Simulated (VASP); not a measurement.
Input of a VASP 6.6.1 run:

INCAR

```
PREC = Accurate
ENCUT = 520
EDIFF = 1E-6
ISMEAR = -1
SIGMA = 0.05
LREAL = Auto
LASPH = T
NELM = 120
ALGO = Normal
ISIF = 2
LWAVE = F
LCHARG = F
GGA = PS
NBANDS = 167
ISYM = 0
GGA_COMPAT = F
```

KPOINTS

```
Automatic mesh
0
Gamma
  1 1 1
  0.25 0.25 0.25
```

Contents of POSCAR:

```
MgC64
1.0
    7.1076060000      0.0000000000      0.0000000000
    0.0000000000      7.1076060000      0.0000000000
    0.0000000000      0.0000000000      7.1076060000
C Mg
64 1
Direct
    0.9997890000      0.0009040000      0.0064050000
    0.9980290000      0.0019790000      0.5061280000
    0.9993930000      0.5011750000      0.0026790000
    0.0017960000      0.5006530000      0.5085270000
    0.4994340000      0.0015440000      0.0020070000
    0.4998360000      0.9994240000      0.5085620000
    0.5007470000      0.4998880000      0.9993950000
    0.1238800000      0.1270910000      0.1315840000
    0.1265160000      0.1261560000      0.6307140000
    0.1171550000      0.6286410000      0.1244940000
    0.1262920000      0.6265710000      0.6315860000
    0.6266630000      0.1225430000      0.1306100000
    0.6273250000      0.1200870000      0.6361550000
    0.6327070000      0.6333810000      0.1206150000
    0.6307670000      0.6204360000      0.6367390000
    0.2478100000      0.2479460000      0.0032930000
    0.2524890000      0.2520240000      0.5062610000
    0.2484490000      0.7523180000      0.0025450000
    0.2396640000      0.7613750000      0.5080050000
    0.7510130000      0.2496240000      0.0075990000
    0.7633770000      0.2371630000      0.5154150000
    0.7528900000      0.7529790000      0.0025190000
    0.7476990000      0.7480080000      0.5054930000
    0.3673920000      0.3691040000      0.1218170000
    0.3807450000      0.3689940000      0.6374510000
    0.3719030000      0.8846460000      0.1238630000
    0.3744190000      0.8754280000      0.6314800000
    0.8791640000      0.3741940000      0.1305830000
    0.8810840000      0.3741260000      0.6357550000
    0.8742160000      0.8772410000      0.1315320000
    0.8744260000      0.8744580000      0.6305230000
    0.2463120000      0.0037720000      0.2552900000
    0.2507170000      0.0006450000      0.7555160000
    0.2308140000      0.5120540000      0.2512870000
    0.2525020000      0.5000030000      0.7541060000
    0.7502370000      0.9996850000      0.2568910000
    0.7504260000      0.9969290000      0.7575470000
    0.7649100000      0.4972420000      0.2579970000
    0.7559220000      0.5008300000      0.7605190000
    0.3743700000      0.1233530000      0.3826150000
    0.3760460000      0.1232510000      0.8815940000
    0.3315840000      0.6734160000      0.3566220000
    0.3748040000      0.6263560000      0.8785800000
    0.8794040000      0.1221040000      0.3828840000
    0.8760590000      0.1248480000      0.8819090000
    0.8775050000      0.6267780000      0.3824800000
    0.8777970000      0.6252320000      0.8809530000
    0.0015760000      0.2502960000      0.2571020000
    0.0033120000      0.2498810000      0.7576010000
    0.9968410000      0.7540820000      0.2554890000
    0.0001640000      0.7497660000      0.7553260000
    0.5026840000      0.2367760000      0.2576000000
    0.5002340000      0.2444910000      0.7610510000
    0.4863480000      0.7728050000      0.2520530000
    0.5001810000      0.7480290000      0.7538800000
    0.1246980000      0.3785740000      0.3824050000
    0.1263720000      0.3762990000      0.8797470000
    0.1180920000      0.8826750000      0.3833000000
    0.1245420000      0.8765630000      0.8793100000
    0.6466610000      0.3534630000      0.4074330000
    0.6275030000      0.3735180000      0.8818870000
    0.6226200000      0.8773640000      0.3820560000
    0.6247120000      0.8746160000      0.8794980000
    0.5310860000      0.4671040000      0.5414680000
    0.4958290000      0.5084360000      0.2938580000
```

Potentials or basis: VASP PAW PBE potentials, release 64 (C, Mg).

Command:

```sh
$ cat potpaw_PBE.64/C/POTCAR potpaw_PBE.64/Mg/POTCAR > POTCAR
$ mpirun -np 1 vasp_std > vasp.out
```

Question: Predict the band gap on the k mesh.

Answer: 1.12 eV.

Question: Estimate the pressure.

Answer: 21.3 GPa.

Forces on the atoms (eV/Å):
```
C    0.071  0.060  0.073
C    0.175  0.051  0.126
C   -0.028  0.023 -0.029
C    0.056  0.131  0.063
C    0.127  0.088  0.157
C    0.134  0.045  0.090
C    0.064  0.118  0.010
C   -0.039 -0.097 -0.077
C   -0.118 -0.069 -0.052
C    0.008 -0.006  0.006
C   -0.080 -0.084 -0.107
C   -0.111 -0.079 -0.151
C   -0.130 -0.082 -0.077
C    0.117  0.065 -0.221
C   -0.125 -0.316 -0.090
C    0.044  0.046  0.006
C    0.008  0.087  0.037
C    0.024  0.040  0.090
C    0.005  0.120  0.104
C    0.069  0.081  0.076
C    0.116  0.041  0.015
C    0.074  0.052  0.104
C    0.068  0.102  0.096
C   -0.043 -0.091 -0.068
C   -0.139 -0.048  0.000
C   -0.044 -0.003 -0.105
C   -0.069 -0.078 -0.019
C   -0.096 -0.021 -0.049
C   -0.074 -0.075 -0.029
C   -0.069 -0.064 -0.125
C   -0.042 -0.099 -0.061
C    0.064  0.143  0.085
C    0.080  0.061  0.091
C   -0.053  0.416  0.108
C    0.080  0.047  0.077
C    0.112  0.063  0.115
C    0.112  0.095  0.064
C    0.155  0.029 -0.059
C   -0.003  0.015  0.009
C   -0.098 -0.031 -0.128
C   -0.114 -0.026 -0.123
C   -0.512 -0.264 -0.248
C   -0.062 -0.109 -0.065
C   -0.145 -0.071 -0.134
C   -0.061 -0.073 -0.064
C    0.009 -0.110 -0.071
C    0.001 -0.054  0.014
C    0.038  0.065  0.094
C    0.085  0.089  0.069
C    0.067 -0.003  0.070
C    0.056  0.083  0.047
C    0.094 -0.085  0.052
C    0.023  0.052  0.051
C    0.115  0.022  0.026
C    0.088  0.105  0.045
C   -0.039 -0.136 -0.071
C   -0.041 -0.077 -0.049
C   -0.056 -0.043  0.005
C   -0.081 -0.060 -0.070
C    0.081 -0.183  0.054
C   -0.044 -0.033 -0.081
C   -0.078  0.000 -0.053
C   -0.090 -0.070 -0.062
C    0.415  0.291  0.470
Mg  -0.150 -0.082 -0.065
```

Caveat: the PAW data sets were made with another functional, which shifts forces and pressure a little.

The PBEsol single point behind this (65 atoms in its input) took 6.8 min on one MPI rank of Intel Xeon (Emerald Rapids). The host was shared with other jobs, which can slow a run.
